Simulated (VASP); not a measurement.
# Si5Ru (P6/mmm) in VASP: a series of runs, part 2 of 2

VASP 6.6.1. The steps go on from the part before.

## (4) Relaxation of cell and atoms, PBE

This run uses another cell than the first one, of 14.68 Å³/atom.

File INCAR:

```
PREC = Accurate
ENCUT = 600
EDIFF = 1E-6
ISMEAR = 0
SIGMA = 0.1
LREAL = False
LASPH = True
NELM = 100
ALGO = Normal
ISIF = 3
LWAVE = False
LCHARG = False
GGA = PE
IBRION = 2
NSW = 100
EDIFFG = -0.01
```

File KPOINTS:

```
regular mesh
0
Gamma
  12 12 10
```

File POSCAR:

```
Si5Ru
1.0
    5.0029362700      0.0000000000      0.0000000000
   -2.5014681400      4.3326699100      0.0000000000
    0.0000000000      0.0000000000      4.0647694200
Si Ru
5 1
Direct
    0.3333333300      0.6666666700      0.0000000000
    0.6666666700      0.3333333300      0.0000000000
    0.5000000000      0.0000000000      0.5000000000
    0.5000000000      0.5000000000      0.5000000000
    0.0000000000      0.5000000000      0.5000000000
    0.0000000000      0.0000000000      0.0000000000
```

Potentials or basis: VASP PAW PBE potentials, release 64 (Si, Ru_pv).

Command:

```sh
$ cat potpaw_PBE.64/Si/POTCAR potpaw_PBE.64/Ru_pv/POTCAR > POTCAR
$ mpirun -np 1 vasp_std > vasp.out
```

OUTCAR:

```text
PREC = Accurate
   ENCUT = 600
   EDIFF = 1E-6
   ISMEAR = 0
   LREAL = False
   LASPH = True
   NELM = 100
   ISIF = 3
   GGA = PE
   IBRION = 2
   NSW = 100
   EDIFFG = -0.01

 ion  position               nearest neighbor table
   1  0.333  0.667  0.000-   5 2.49   5 2.49   3 2.49   3 2.49   4 2.49   4 2.49   2 2.89   6 2.89
                             2 2.89   6 2.89   6 2.89   2 2.89
   2  0.667  0.333  0.000-   5 2.49   5 2.49   3 2.49   3 2.49   4 2.49   4 2.49   1 2.89   6 2.89
                             1 2.89   6 2.89   6 2.89   1 2.89
   3  0.500  0.000  0.500-   1 2.49   2 2.49   1 2.49   2 2.49   5 2.50   5 2.50   4 2.50   4 2.50
                             6 3.22   6 3.22   6 3.22   6 3.22
   4  0.500  0.500  0.500-   1 2.49   2 2.49   1 2.49   2 2.49   5 2.50   5 2.50   3 2.50   3 2.50
                             6 3.22   6 3.22   6 3.22   6 3.22
   5  0.000  0.500  0.500-   1 2.49   2 2.49   1 2.49   2 2.49   4 2.50   4 2.50   3 2.50   3 2.50
                             6 3.22   6 3.22   6 3.22   6 3.22
   6  0.000  0.000  0.000-   1 2.89   2 2.89   2 2.89   1 2.89   2 2.89   1 2.89   3 3.22   3 3.22
                             3 3.22   3 3.22   4 3.22   4 3.22   4 3.22   4 3.22   5 3.22   5 3.22

  LATTYP: Found a hexagonal cell.
 ALAT       =     5.0029362700
 C/A-ratio  =     0.8124767538

  Lattice vectors:

 A1 = (   5.0029362700,   0.0000000000,   0.0000000000)
 A2 = (  -2.5014681400,   4.3326699100,   0.0000000000)
 A3 = (   0.0000000000,   0.0000000000,   4.0647694200)

Analysis of symmetry for initial positions (statically):
=====================================================================
 Subroutine PRICEL returns:
 Original cell was already a primitive cell.

 Routine SETGRP: Setting up the symmetry group for a
 hexagonal supercell.

 Subroutine GETGRP returns: Found 24 space group operations
 (whereof 24 operations were pure point group operations)
 out of a pool of 24 trial point group operations.

The static configuration has the point symmetry D_6h.

Analysis of symmetry for dynamics (positions and initial velocities):
=====================================================================
 Subroutine PRICEL returns:
 Original cell was already a primitive cell.
[... 144 lines left out ...]
   IVDW    =     0    specifies the selected vdW correction
   LEPSILON=     F    determine dielectric tensor
   LRPA    =     F    only Hartree local field effects (RPA)
 conjugate gradient relaxation of ions
 non-spin polarized calculation
 Gauss-broadening in eV      SIGMA  =   0.10
  energy-cutoff  :      600.00
  volume of cell :       88.11
 maximum number of plane-waves:      2964
 NGX is ok and might be reduce to    40

--------------------------------------- Ionic step        1  -------------------------------------------

 number of electron      34.0000005 magnetization

 Free energy of the ion-electron system (eV)
  ---------------------------------------------------
  ext. energy  EPLUGINS =         0.00000000
  ---------------------------------------------------
  free energy    TOTEN  =       -31.80717297 eV

  energy without entropy =      -31.79338268  energy(sigma->0) =      -31.80027782

------------------------ aborting loop because EDIFF is reached ----------------------------------------

  FORCE on cell =-STRESS in cart. coord.  units (eV):
  Direction    XX          YY          ZZ          XY          YZ          ZX
  --------------------------------------------------------------------------------------
  -------------------------------------------------------------------------------------
  Total       -1.7065558     -1.7065558      6.4502781      0.0000000     -0.0000000      0.0000000
  in kB      -31.0323440    -31.0323441    117.2931192      0.0000000     -0.0000000      0.0000000
  external PRESSURE =      18.4094770 kB  Pullay stress =       0.0000000 kB
[... 147 lines left out ...]
--------------------------------------- Ionic step        5  -------------------------------------------

 number of electron      33.9999994 magnetization

 E-fermi :  10.0893     XC(G=0): -11.4359

 val. band max:       10.0765054927   @ k =   0.3333   0.0833   0.5000
 cond. band min:      10.0919980946   @ k =   0.2500   0.0000   0.2000
 fundamental gap:      0.0154926020
 Fermi energy:        10.0893156847

 k-point     1 :       0.0000    0.0000    0.0000
  band No.  band energies     occupation
      1     -32.3951      2.00000
      2     -32.3951      2.00000
      3     -32.1662      2.00000
      4      -4.2248      2.00000
      5       1.4062      2.00000
      6       2.1823      2.00000
[... 726 lines left out ...]
--------------------------------------- Ionic step        9  -------------------------------------------

 number of electron      33.9999996 magnetization

 Free energy of the ion-electron system (eV)
  ---------------------------------------------------
  ext. energy  EPLUGINS =         0.00000000
  ---------------------------------------------------
  free energy    TOTEN  =       -32.51340884 eV

  energy without entropy =      -32.49889061  energy(sigma->0) =      -32.50614973

 E-fermi :   9.6799     XC(G=0): -11.2979

 val. band max:        9.6628855793   @ k =   0.3333   0.1667   0.4000
 cond. band min:       9.6825466892   @ k =   0.4167   0.0833   0.1000
 fundamental gap:      0.0196611098
 Fermi energy:         9.6798665934

 k-point     1 :       0.0000    0.0000    0.0000
  band No.  band energies     occupation
      1     -32.7380      2.00000
      2     -32.7380      2.00000
      3     -32.5213      2.00000
      4      -4.3891      2.00000
      5       1.5015      2.00000
      6       1.7700      2.00000
[... 600 lines left out ...]
  FREE ENERGIE OF THE ION-ELECTRON SYSTEM (eV)
  ---------------------------------------------------
  free  energy   TOTEN  =       -32.5134088410 eV

  energy  without entropy=      -32.4988906139  energy(sigma->0) =      -32.50614973

 reached required accuracy - stopping structural energy minimisation
```

OSZICAR:

```text
N       E                     dE             d eps       ncg     rms          rms(c)
DAV:   1     0.178242481065E+03    0.17824E+03   -0.17973E+04  5260   0.163E+03
DAV:   2    -0.218565962134E+02   -0.20010E+03   -0.19419E+03  5386   0.319E+02
[... 87 lines left out ...]
DAV:   2    -0.325194399454E+02   -0.36543E-02   -0.49886E-02  6101   0.153E+00    0.615E-01
DAV:   3    -0.325134568354E+02    0.59831E-02   -0.22447E-02  6130   0.101E+00    0.626E-02
DAV:   4    -0.325134058768E+02    0.50959E-04   -0.76564E-04  5292   0.165E-01    0.182E-02
DAV:   5    -0.325134071497E+02   -0.12729E-05   -0.41998E-05  6330   0.403E-02    0.120E-02
DAV:   6    -0.325134087582E+02   -0.16085E-05   -0.44554E-06  5128   0.145E-02    0.224E-03
DAV:   7    -0.325134088410E+02   -0.82798E-07   -0.33343E-07  2674   0.370E-03
   9 F= -.32513409E+02 E0= -.32506150E+02  d E =-.211251E-02
```

CONTCAR:

```text
Si5Ru
   1.00000000000000
     4.7100170302683066    0.0000000003279151    0.0000000000000000
    -2.3550085195574231    4.0789944058237646    0.0000000000000000
    -0.0000000000000000   -0.0000000000000000    4.7296727773499745
  Si              Ru
     5     1
Direct
     0.3333333300000021    0.6666666699999979    0.0000000000000000
     0.6666666699999979    0.3333333300000021    1.0000000000000000
     0.5000000000000000    1.0000000000000000    0.5000000000000000
     0.5000000000000000    0.5000000000000000    0.5000000000000000
     0.0000000000000000    0.5000000000000000    0.5000000000000000
     0.0000000000000000    0.0000000000000000    0.0000000000000000

  0.00000000E+00  0.00000000E+00  0.00000000E+00
  0.00000000E+00  0.00000000E+00  0.00000000E+00
  0.00000000E+00  0.00000000E+00  0.00000000E+00
  0.00000000E+00  0.00000000E+00  0.00000000E+00
  0.00000000E+00  0.00000000E+00  0.00000000E+00
  0.00000000E+00  0.00000000E+00  0.00000000E+00
```

It took 11 min on 1 thread of AMD EPYC 9R45 (Zen 5), shared host; peak memory 0.37 GiB.

Results:

```
Free energy                           : -32.5134 eV
Relaxed volume                        : 15.14 Å³/atom
Relaxed cell                          : a = 4.710 Å, b = 4.710 Å, c = 4.730 Å, α = 90.00°, β = 90.00°, γ = 120.00°
Space group after relaxing (to 0.1 Å) : P6/mmm (No. 191)
Energy gained by relaxing             : 117.7 meV/atom
Ionic steps                           : 9
Pressure after relaxing               : 0.0 GPa
Band gap on the k mesh                : zero (bands 17 and 18 overlap by 2.16 eV)
```

The path:
```csv
step,energy change (eV),largest force (eV/Å),pressure (GPa),volume (Å³)
1,0.0000,0.0000,1.84,88.11
2,-0.3213,0.0000,-0.98,90.15
3,-0.6632,0.0000,-3.73,94.48
4,-0.6638,0.0000,-3.71,93.98
5,-0.6186,0.0000,5.27,87.91
6,-0.7041,0.0000,-0.44,91.43
7,-0.7041,0.0000,-0.37,91.38
8,-0.7061,0.0000,-0.11,91.00
9,-0.7062,0.0000,-0.01,90.87
```

Final structure:
```yaml
crystal:
  lattice:
    - [4.71002, 0.00000, 0.00000]
    - [-2.35501, 4.07899, 0.00000]
    - [0.00000, 0.00000, 4.72967]
  atoms:
    - { symbol: Si, position: [0.33333, 0.66667, 0.00000] }
    - { symbol: Si, position: [0.66667, 0.33333, 0.00000] }
    - { symbol: Si, position: [0.50000, 0.00000, 0.50000] }
    - { symbol: Si, position: [0.50000, 0.50000, 0.50000] }
    - { symbol: Si, position: [0.00000, 0.50000, 0.50000] }
    - { symbol: Ru, position: [0.00000, 0.00000, 0.00000] }
```

Caveat: a cell axis changed by over 15 % at a fixed basis, so the end point is rough.

## (5) Overview

| task | spin | cell | k mesh | cutoff (eV) | gap on the mesh (eV) | pressure (GPa) |
| --- | --- | --- | --- | --- | --- | --- |
| single point | off | a = 4.711, b = 4.711, c = 4.730 Å, angles 90.0, 90.0, 120.0°, 6 atoms | 12 × 12 × 10 | 520 | none | -0.1 |
| single point | collinear, ferromagnetic start | a = 5.003, b = 5.003, c = 4.065 Å, angles 90.0, 90.0, 120.0°, 6 atoms | 6 × 6 × 4 | 520 | none | 1.7 |
| relaxation of cell and atoms | off | relaxed from a = 5.003, b = 5.003, c = 4.065 Å, angles 90.0, 90.0, 120.0°, 6 atoms | 12 × 12 × 10 | 600 | none | 0.0 |

Alike in all rows: level PBE; potentials or basis VASP PAW PBE potentials, release 64 (Si, Ru_pv); smearing gaussian 0.1 eV.

Caveats: some runs use coarse meshes; a cell axis changed by over 15 % at a fixed basis, so the end point is rough (at least some runs).

Total energies depend on the potentials used, so only differences within one code and one set of settings carry meaning.

The gap in the log of VASP goes by the Fermi energy; the results here count the filled bands.